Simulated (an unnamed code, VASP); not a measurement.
ZnO: VASP beside the unnamed code

```
CELL_PARAMETERS angstrom
3.24940 -0.01625 -0.01625
-1.63877 2.82219 -0.00595
-0.02602 -0.02602 5.20380
ATOMIC_POSITIONS crystal
Zn 0.33333 0.66667 0.00000
Zn 0.66667 0.33333 0.50000
O 0.33333 0.66667 0.38210
O 0.66667 0.33333 0.88210
```

Change from the starting cell: equal xy, yz and zx shear strains of -1 %.

Alike in both runs: task single point; functional PBE; k mesh 11 × 11 × 6; occupations fermi-dirac, width 0.02 eV; no spin polarisation.

|  | VASP | unnamed code |
| --- | --- | --- |
| version | VASP 6.6.1 | unnamed code |
| potentials or method | VASP PAW PBE potentials, release 64 (Zn, O), cutoff 600 eV | all-electron LAPW, scalar-relativistic |

```csv
,VASP,unnamed code,unnamed code less VASP
gap on the k mesh at the Fermi level (eV),0.77,0.80,+0.030
pressure (GPa),5.9,4.9,-1.01
"traceless stress, the component that is largest in VASP (GPa)",0.92,0.89,-0.029
rms of the force components (eV/Å),0.067,0.063,-0.0041
```

Atom by atom the forces differ by 0.004 eV/Å (rms over components). The unnamed code ran all-electron here, and VASP with PAW potentials.

Cost of the runs:

|  | VASP | unnamed code |
| --- | --- | --- |
| wall time | not given | 7.4 min |
| run on | 1 core | 1 thread |
| processor | Intel Xeon 8259CL | Intel Xeon Platinum 8488C (Sapphire Rapids) |
| launch command | `mpirun -np 1 vasp_std > vasp.out` | `dft run input.yaml --threads 1 --pin off --max-ram 4096MiB --backend cpu --events-out ev --progress --plain --runs-dir out` |

Each time is that of a single run on a shared host, so it is rough. A run may also have computed things that aren't shown. The unnamed code was a development build.
